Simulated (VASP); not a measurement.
# BaTiO3 (P1) in VASP: notebook

BaTiO3 is run at these levels: PBE, PBE+U; tasks: single point.

Everything below comes from runs of VASP 6.6.1. Logs are shortened: lines on timing, memory, paths and dates and some standing lists are left out, and cuts for length are marked.

**1. The cell of the first run**

The typed cell holds 5 atoms: a = 4.060 Å, b = 4.062 Å, c = 4.058 Å, α = 90.31°, β = 90.30°, γ = 89.69°.

**2. Single point, PBE**

File INCAR:

```
PREC     = Accurate       # precision mode
ENCUT    = 600            # plane-wave cutoff, eV
EDIFF    = 1E-6           # SCF threshold, eV
ISMEAR   = 0              # smearing method
SIGMA    = 0.05           # smearing width, eV
LREAL    = False          # projectors in reciprocal space
LASPH    = True           # aspherical terms in the spheres
NELM     = 120            # most SCF steps
ALGO     = Normal         # electronic algorithm
ISIF     = 2              # what is computed and relaxed
LWAVE    = False          # write WAVECAR
LCHARG   = True           # write CHGCAR
GGA      = PE             # functional
LELF     = True           # ELF
LVHAR    = True         
NBANDS   = 28             # bands
GGA_COMPAT= False
```

File KPOINTS:

```
regular mesh
0
Gamma
  6 6 6
```

File POSCAR:

```
BaTiO3
1.0
    4.0604426359      0.0109507361     -0.0106600745
    0.0109507361      4.0620321359     -0.0107951757
   -0.0106600745     -0.0107951757      4.0584120744
Ba Ti O
1 1 3
Direct
    0.5092329497      0.5093340595      0.4909053792
    0.0235039367      0.0236820677     -0.0232563100
    0.4820020157     -0.0073869943      0.0073174348
   -0.0073018451      0.4818348402      0.0072591301
   -0.0074370571     -0.0074639731      0.5177743658
```

Potentials or basis: VASP PAW PBE potentials, release 64 (Ba_sv, Ti_sv, O).

The run is started by

```sh
cat potpaw_PBE.64/Ba_sv/POTCAR potpaw_PBE.64/Ti_sv/POTCAR potpaw_PBE.64/O/POTCAR > POTCAR
mpirun -np 1 vasp_std > vasp.out
```

OUTCAR:

```text
PREC = Accurate
   ENCUT = 600
   EDIFF = 1E-6
   ISMEAR = 0
   LREAL = False
   LASPH = True
   NELM = 120
   ISIF = 2
   GGA = PE

 ion  position               nearest neighbor table
   1  0.509  0.509  0.491-   5 2.78   3 2.78   4 2.78   4 2.87   3 2.87   4 2.87   5 2.87   3 2.87
                             5 2.87   4 2.98   3 2.98   5 2.98   2 3.43   2 3.48   2 3.48   2 3.48
   2  0.024  0.024  0.977-   4 1.87   3 1.87   5 1.87   5 2.20   3 2.21   4 2.21   1 3.43   1 3.48
                             1 3.48   1 3.48   1 3.54   1 3.55   1 3.55   1 3.64
   3  0.482  0.993  0.007-   2 1.87   2 2.21   1 2.78   1 2.87   1 2.87   1 2.98
   4  0.993  0.482  0.007-   2 1.87   2 2.21   1 2.78   1 2.87   1 2.87   1 2.98
   5  0.993  0.993  0.518-   2 1.87   2 2.20   1 2.78   1 2.87   1 2.87   1 2.98

  LATTYP: Found a triclinic cell.
 ALAT       =     4.0620612412
 B/A-ratio  =     1.4101142458
 C/A-ratio  =     0.9991086276
 COS(alpha) =     0.0000478584
 COS(beta)  =     0.0053245365
 COS(gamma) =     0.7053346268

  Lattice vectors:

 A1 = (  -0.0109507361,  -4.0620321359,   0.0107951757)
 A2 = (   4.0494918998,  -4.0510813998,   0.0001351012)
 A3 = (  -0.0106600745,  -0.0107951757,   4.0584120744)

Analysis of symmetry for initial positions (statically):
=====================================================================
 Subroutine PRICEL returns:
 Original cell was already a primitive cell.

 Routine SETGRP: Setting up the symmetry group for a
 triclinic supercell.

 Subroutine GETGRP returns: Found  1 space group operations
 (whereof  1 operations were pure point group operations)
 out of a pool of  2 trial point group operations.

The static configuration has the point symmetry C_1 .

Analysis of symmetry for dynamics (positions and initial velocities):
=====================================================================
 Subroutine PRICEL returns:
 Original cell was already a primitive cell.

 Routine SETGRP: Setting up the symmetry group for a
 triclinic supercell.

 Subroutine GETGRP returns: Found  1 space group operations
 (whereof  1 operations were pure point group operations)
 out of a pool of  2 trial point group operations.

The dynamic configuration has the point symmetry C_1 .

 Subroutine INISYM returns: Found  1 space group operations
 (whereof  1 operations are pure point group operations),
 and found     1 'primitive' translations

----------------------------------------------------------------------------------------

                                     Primitive cell

  volume of cell :      66.9366

  direct lattice vectors                    reciprocal lattice vectors
     4.060442636  0.010950736 -0.010660075     0.246282048 -0.000662231  0.000645138
     0.010950736  4.062032136 -0.010795176    -0.000662231  0.246185719  0.000653102
    -0.010660075 -0.010795176  4.058412074     0.000645138  0.000653102  0.246405222

  length of vectors
     4.060471396  4.062061241  4.058440432     0.246283784  0.246187476  0.246406932

  position of ions in fractional coordinates (direct lattice)
     0.509232950  0.509334059  0.490905379
     0.023503937  0.023682068  0.976743690
     0.482002016  0.992613006  0.007317435
     0.992698155  0.481834840  0.007259130
     0.992562943  0.992536027  0.517774366

  ion indices of the primitive-cell ions
   primitive index   ion index
                 1           1
                 2           2
                 3           3
                 4           4
                 5           5

----------------------------------------------------------------------------------------

 KPOINTS: regular mesh

Automatic generation of k-mesh.
 Grid dimensions read from file:
 generate k-points for:    6    6    6

 Generating k-lattice:

  Cartesian coordinates                     Fractional coordinates (reciprocal lattice)
     0.041047008 -0.000110372  0.000107523     0.166666667 -0.000000000  0.000000000
    -0.000110372  0.041030953  0.000108850     0.000000000  0.166666667 -0.000000000
     0.000107523  0.000108850  0.041067537     0.000000000  0.000000000  0.166666667

  Length of vectors
     0.041047297  0.041031246  0.041067822

  Shift w.r.t. Gamma in fractional coordinates (k-lattice)
     0.000000000  0.000000000  0.000000000

 Subroutine IBZKPT returns following result:
 ===========================================

 Found    112 irreducible k-points:

 Following reciprocal coordinates:
            Coordinates               Weight
  0.000000  0.000000  0.000000      1.000000
  0.166667  0.000000  0.000000      2.000000
  0.333333 -0.000000  0.000000      2.000000
  0.500000 -0.000000  0.000000      1.000000
 -0.000000  0.166667 -0.000000      2.000000
  0.166667  0.166667 -0.000000      2.000000
[... 16 lines left out ...]
  0.333333 -0.000000  0.166667      2.000000
  0.500000 -0.000000  0.166667      2.000000
 [... further k-points ...]
   k-points           NKPTS =    112   k-points in BZ     NKDIM =    112   number of bands    NBANDS=     28
   number of dos      NEDOS =    301   number of ions     NIONS =      5
   total plane-waves  NPLWV =  32768
   dimension x,y,z NGX =    32 NGY =   32 NGZ =   32
   dimension x,y,z NGXF=    64 NGYF=   64 NGZF=   64
   ions per type =               1   1   3
   NGX,Y,Z   is equivalent  to a cutoff of  13.10, 13.10, 13.11 a.u.
   NGXF,Y,Z  is equivalent  to a cutoff of  26.20, 26.19, 26.22 a.u.
 SYSTEM =  unknown system
   PREC   = accura    normal or accurate (medium, high low for compatibility)
   ISTART =      0    job   : 0-new  1-cont  2-samecut
   ICHARG =      2    charge: 1-file 2-atom 10-const
   ISPIN  =      1    spin polarized calculation?
   LNONCOLLINEAR =      F non collinear calculations
   LSORBIT =      F    spin-orbit coupling
   LASPH  =      T    aspherical Exc in radial PAW
   ENCUT  =  600.0 eV  44.10 Ry    6.64 a.u.   8.11  8.11  8.11*2*pi/ulx,y,z
   NELM   =    120;   NELMIN=  2; NELMDL= -5     # of ELM steps
   EDIFF  = 0.1E-05   stopping-criterion for ELM
   LREAL  =      F    real-space projection
   EDIFFG = 0.1E-04   stopping-criterion for IOM
   NSW    =      0    number of steps for IOM
   IBRION =     -1    ionic relax: 0-MD 1-quasi-New 2-CG
   NFREE  =      0    steps in history (QN), initial steepest desc. (CG)
   ISIF   =      2    stress and relaxation
   ISYM   =      2    0-nonsym 1-usesym 2-fastsym
   POTIM  = 0.5000    time-step for ionic-motion
   TEBEG  =    0.0;   TEEND  =   0.0 temperature during run
   PSTRESS=    0.0 pullay stress
   NELECT =      40.0000    total number of electrons
   NUPDOWN=      -1.0000    fix difference up-down
   EMIN   =  10.00;   EMAX   =-10.00  energy-range for DOS
   EFERMI =   0.00;   METHOD = LEGACY
   ISMEAR =     0;   SIGMA  =   0.05  broadening in eV -4-tet -1-fermi 0-gaus
   EFERMI_NEDOS =   21; number of points for ismear=-14 and -15
   IALGO  =     38    algorithm
   IMIX   =      4    mixing-type and parameters
     AMIX     =   0.40;   BMIX     =  1.00
     AMIX_MAG =   1.60;   BMIX_MAG =  1.00
  volume/ion in A,a.u.               =      13.39        90.34
  Fermi-wavevector in a.u.,A,eV,Ry     =   1.378924  2.605788 25.870538  1.901431
  Thomas-Fermi vector in A             =   2.503941
   LORBIT       =      0    0 simple, 1 ext, 2 COOP (PROOUT), +10 PAW based schemes
   GGA     = PE    functional components
   LHFCALC =     F    Hartree Fock is set to
   AEXX    =    0.0000 exact exchange contribution
   IVDW    =     0    specifies the selected vdW correction
   LEPSILON=     F    determine dielectric tensor
   LRPA    =     F    only Hartree local field effects (RPA)
 non-spin polarized calculation
 Gauss-broadening in eV      SIGMA  =   0.05
  energy-cutoff  :      600.00
  volume of cell :       66.94
 maximum number of plane-waves:      2272
   NGX = 17   NGY = 17   NGZ = 17

 number of electron      39.9999989 magnetization

 Free energy of the ion-electron system (eV)
  ---------------------------------------------------
  ext. energy  EPLUGINS =         0.00000000
  ---------------------------------------------------
  free energy    TOTEN  =       -40.06252487 eV

  energy without entropy =      -40.06252487  energy(sigma->0) =      -40.06252487

 E-fermi :   3.7400     XC(G=0): -11.0054

 val. band max:        3.4240307865   @ k =   0.5000   0.5000   0.5000
 cond. band min:       6.0057215952   @ k =   0.0000   0.0000   0.0000
 fundamental gap:      2.5816908087
 Fermi energy:         3.7399805306

 k-point     1 :       0.0000    0.0000    0.0000
  band No.  band energies     occupation
      1     -52.8674      2.00000
      2     -29.1237      2.00000
      3     -29.1217      2.00000
      4     -29.1204      2.00000
      5     -21.4726      2.00000
      6     -13.2812      2.00000
[... 20 lines left out ...]
     27       8.4925      0.00000
     28      10.3363      0.00000

 k-point     2 :       0.1667    0.0000    0.0000
  band No.  band energies     occupation
      1     -52.8672      2.00000
      2     -29.1331      2.00000
      3     -29.1226      2.00000
      4     -29.1201      2.00000
      5     -21.4495      2.00000
      6     -13.2913      2.00000
[... 20 lines left out ...]
     27       8.9788      0.00000
     28      10.9758      0.00000

 k-point     3 :       0.3333   -0.0000    0.0000
  band No.  band energies     occupation
      1     -52.8668      2.00000
      2     -29.1546      2.00000
      3     -29.1218      2.00000
      4     -29.1193      2.00000
      5     -21.4026      2.00000
      6     -13.3781      2.00000
[... 20 lines left out ...]
     27      10.1129      0.00000
     28      11.6086      0.00000

 k-point     4 :       0.5000   -0.0000    0.0000
  band No.  band energies     occupation
      1     -52.8666      2.00000
      2     -29.1653      2.00000
      3     -29.1214      2.00000
      4     -29.1189      2.00000
      5     -21.3787      2.00000
      6     -13.4418      2.00000
[... 578 lines left out ...]
     27       9.4607      0.00000
     28      11.2675      0.00000

 k-point    23 :       0.3333   -0.0000    0.1667
  band No.  band energies     occupation
      1     -52.8666      2.00000
      2     -29.1540      2.00000
      3     -29.1303      2.00000
      4     -29.1211      2.00000
      5     -21.3848      2.00000
      6     -13.2923      2.00000
[... 20 lines left out ...]
     27      10.5864      0.00000
     28      11.9507      0.00000

 k-point    24 :       0.5000   -0.0000    0.1667
  band No.  band energies     occupation
      1     -52.8664      2.00000
      2     -29.1646      2.00000
      3     -29.1299      2.00000
      4     -29.1207      2.00000
      5     -21.3633      2.00000
      6     -13.3302      2.00000
[... 20 lines left out ...]
     27      11.2914      0.00000
     28      11.8962      0.00000

 [... further k-points ...]

------------------------ aborting loop because EDIFF is reached ----------------------------------------

  FORCE on cell =-STRESS in cart. coord.  units (eV):
  Direction    XX          YY          ZZ          XY          YZ          ZX
  --------------------------------------------------------------------------------------
  -------------------------------------------------------------------------------------
  Total        0.5673138      0.5644327      0.5692263     -0.0128023      0.0125759      0.0118813
  in kB       13.5790778     13.5101167     13.6248545     -0.3064331      0.3010147      0.2843869
  external PRESSURE =      13.5713497 kB  Pullay stress =       0.0000000 kB

 VOLUME and BASIS-vectors are now :
 -----------------------------------------------------------------------------
  energy-cutoff  :      600.00
  volume of cell :       66.94
      direct lattice vectors                 reciprocal lattice vectors
     4.060442636  0.010950736 -0.010660075     0.246282048 -0.000662231  0.000645138
     0.010950736  4.062032136 -0.010795176    -0.000662231  0.246185719  0.000653102
    -0.010660075 -0.010795176  4.058412074     0.000645138  0.000653102  0.246405222

 POSITION                                       TOTAL-FORCE (eV/Angst)
 -----------------------------------------------------------------------------------
      2.06806      2.06921      1.98137        -0.024906     -0.025221      0.024481
      0.08528      0.08591      3.96352        -0.047280     -0.047475      0.046337
      1.96793      4.03723      0.01384         0.047166      0.012533     -0.012228
      4.03599      1.96802      0.01368         0.012472      0.047584     -0.012196
      4.03559      4.03699      2.08005         0.012549      0.012579     -0.046394
 -----------------------------------------------------------------------------------
    total drift:                                0.000540      0.000568     -0.000522

  FREE ENERGIE OF THE ION-ELECTRON SYSTEM (eV)
  ---------------------------------------------------
  free  energy   TOTEN  =       -40.0625248699 eV

  energy  without entropy=      -40.0625248699  energy(sigma->0) =      -40.06252487
```

It took 4.2 min on 1 thread of Oxide Virtual Turin-like, shared host; peak memory 0.33 GiB.

What came out:

```
Free energy            : -40.0625 eV
Pressure               : 1.4 GPa
Largest force          : 0.081 eV/Å
Band gap on the k mesh : 2.58 eV (least direct gap 3.12 eV)
```

Forces on the atoms (eV/Å):
```
Ba  -0.025 -0.025  0.024
Ti  -0.047 -0.047  0.046
O    0.047  0.013 -0.012
O    0.012  0.048 -0.012
O    0.013  0.013 -0.046
```

Levels at points of the mesh, in eV from the valence-band top:
```tsv
k point	band 18	band 19	band 20	band 21	band 22	band 23
(0.00, 0.00, 0.00)	-0.69	-0.54	-0.54	2.58	2.59	2.76
(0.50, 0.00, 0.00)	-1.52	-1.05	-0.88	2.74	3.72	3.87
(0.00, 0.50, 0.00)	-1.52	-1.05	-0.88	2.74	3.72	3.87
(0.50, 0.50, 0.00)	-0.92	-0.84	-0.09	3.81	3.83	4.12
(0.00, 0.00, 0.50)	-1.52	-1.05	-0.88	2.74	3.72	3.88
(0.50, 0.00, 0.50)	-0.92	-0.84	-0.09	3.81	3.83	4.13
(0.00, 0.50, 0.50)	-0.92	-0.84	-0.09	3.81	3.83	4.13
(0.50, 0.50, 0.50)	-0.04	-0.03	0.00	4.16	4.38	4.38
```

Caveat: spin-orbit coupling is left out, which moves the levels of the heavy elements. A k mesh can miss the band edges.

**3. Single point, PBE+U**

File INCAR:

```
ALGO = Normal
EDIFF = 1E-6
ENCUT = 600
GGA = PE
GGA_COMPAT = False
ISIF = 2
ISMEAR = 0
LASPH = True
LCHARG = False
LDAU = True
LDAUJ = 0 0 0
LDAUL = -1 2 -1
LDAUPRINT = 1
LDAUTYPE = 2
LDAUU = 0 5 0
LMAXMIX = 4
LREAL = False
LWAVE = False
NBANDS = 28
NELM = 200
PREC = Accurate
SIGMA = 0.05
```

File KPOINTS:

```
k-points
0
Gamma
  6 6 6
```

POSCAR is that of step 2.

Potentials or basis: VASP PAW PBE potentials, release 64 (Ba_sv, Ti_sv, O).

The run is started by

```sh
cat potpaw_PBE.64/Ba_sv/POTCAR potpaw_PBE.64/Ti_sv/POTCAR potpaw_PBE.64/O/POTCAR > POTCAR
mpirun -np 1 vasp_std > vasp.out
```

It took 6 min on 1 thread of Oxide Virtual Turin-like, shared host; peak memory 0.33 GiB.

Results (log left out):

```yaml
Free_energy: -36.5853 eV
Pressure: 5.5 GPa
Largest_force: 1.519 eV/Å
Band_gap_on_the_k_mesh: 3.08 eV (least direct gap 3.63 eV)
```

Forces on the atoms (eV/Å):
```
Ba  -0.012 -0.012  0.011
Ti  -0.878 -0.883  0.870
O    0.876  0.007 -0.007
O    0.007  0.881 -0.007
O    0.007  0.007 -0.868
```

Stress tensor (GPa, compression positive):
```
 5.50 -0.40  0.40
-0.40  5.50  0.40
 0.40  0.40  5.50
```

Levels at points of the mesh, in eV from the valence-band top:
| k point | band 17 | band 18 | band 19 | band 20 | band 21 | band 22 | band 23 | band 24 |
| --- | --- | --- | --- | --- | --- | --- | --- | --- |
| (0.00, 0.00, 0.00) | -1.00 | -0.62 | -0.54 | -0.54 | 3.09 | 3.09 | 3.22 | 4.49 |
| (0.50, 0.00, 0.00) | -1.60 | -1.49 | -1.04 | -0.93 | 3.27 | 4.26 | 4.38 | 4.48 |
| (0.00, 0.50, 0.00) | -1.60 | -1.49 | -1.04 | -0.93 | 3.27 | 4.26 | 4.38 | 4.48 |
| (0.50, 0.50, 0.00) | -1.75 | -0.93 | -0.86 | -0.10 | 4.36 | 4.37 | 4.68 | 4.86 |
| (0.00, 0.00, 0.50) | -1.60 | -1.49 | -1.05 | -0.94 | 3.27 | 4.25 | 4.38 | 4.48 |
| (0.50, 0.00, 0.50) | -1.75 | -0.93 | -0.86 | -0.09 | 4.35 | 4.37 | 4.69 | 4.84 |
| (0.00, 0.50, 0.50) | -1.75 | -0.93 | -0.86 | -0.09 | 4.35 | 4.37 | 4.69 | 4.85 |
| (0.50, 0.50, 0.50) | -2.23 | -0.04 | -0.03 | 0.00 | 4.71 | 4.93 | 4.93 | 6.30 |

Eigenvalues of the final occupation matrices:
```csv
site,spin,trace,eigenvalues
site 2 d,1,0.82,0.11 0.11 0.11 0.24 0.24
site 2 d,2,0.82,0.11 0.11 0.11 0.24 0.24
```

Caveat: the cell stands under pressure; spin-orbit coupling is left out, which moves the levels of the heavy elements; forces of over 1 eV/Å act on the atoms, so gaps and moduli don't describe the material at rest.
